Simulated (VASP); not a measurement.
Write the native input for VASP 6.6.1 that does the following.

```yaml
Task: single point
Functional: PBE
Dispersion: D3(BJ)
Potentials_or_basis: VASP PAW PBE potentials, release 64 (Hf_pv, Te, H)
Cutoff: 400 eV
k_mesh: 9 × 9 × 1
Occupations: gaussian, width 0.1 eV
Spin: collinear spin
Starting_moments: "[0.0, 0.0, 0.0, 1.0] μB"
Dipole_correction: yes
Further_INCAR_settings: ALGO = Normal; EDIFF = 1e-06; NBANDS = 24; NELMDL = -8
```

The structure of HfTe2H lies in POSCAR:

```
HfTe2H
1.0
    3.9048266016      0.0000000000      0.0000000000
   -1.9524133008      3.3816790344      0.0000000000
    0.0000000000      0.0000000000     20.8899903394
Hf Te H
1 2 1
Direct
    0.0000000000      0.0000000000      0.2774053542
    0.3333333333      0.6666666667      0.3633314432
    0.6666666667      0.3333333333      0.1914792652
    0.8333333333      1.0000000000      0.4830059840
```

These files were run (other wordings do the same):

INCAR

```
ALGO     = Normal         # electronic algorithm
DIPOL    = 0.5 0.5 0.329
EDIFF    = 1E-6           # SCF threshold, eV
ENCUT    = 400            # plane-wave cutoff, eV
GGA      = PE             # functional
GGA_COMPAT= False        
IDIPOL   = 3            
ISIF     = 2              # what is computed and relaxed
ISMEAR   = 0              # smearing method
ISPIN    = 2              # spin polarisation
IVDW     = 12             # dispersion correction
LASPH    = True           # aspherical terms in the spheres
LCHARG   = False          # write CHGCAR
LDIPOL   = True         
LMAXMIX  = 4              # l up to which the mixer works
LORBIT   = 11             # projections on sites
LREAL    = False          # projectors in reciprocal space
LWAVE    = False          # write WAVECAR
MAGMOM   = 0 0 0 1        # initial moments
NBANDS   = 24             # bands
NELM     = 200            # most SCF steps
NELMDL   = -8           
PREC     = Accurate       # precision mode
SIGMA    = 0.1            # smearing width, eV
```

KPOINTS

```
k-points
0
Gamma
  9 9 1
```

Potentials or basis: VASP PAW PBE potentials, release 64 (Hf_pv, Te, H).

Command:

```sh
$ cat potpaw_PBE.64/Hf_pv/POTCAR potpaw_PBE.64/Te/POTCAR potpaw_PBE.64/H/POTCAR > POTCAR
$ mpirun -np 1 vasp_std > vasp.out
```

It gave:

| Item | Value |
| --- | --- |
| Largest force | 0.062 eV/Å |
| Band gap on the k mesh | zero (filled and empty bands overlap) |
| Net moment | 1.00 μB per cell |
| Site moments | Hf +0.03; Te +0.01; H +0.37 μB |
| Valence electrons inside the program's atomic spheres | Hf 8.17; Te 3.45, 3.46; H 0.38 |
| Dispersion energy per atom | -0.246 eV |

Caveat: spin-orbit coupling is left out, which moves the levels of the heavy elements.

Run time: 9.3 min on 1 thread of AMD EPYC 9R45 (Zen 5), on a shared host, peak memory 0.56 GiB.
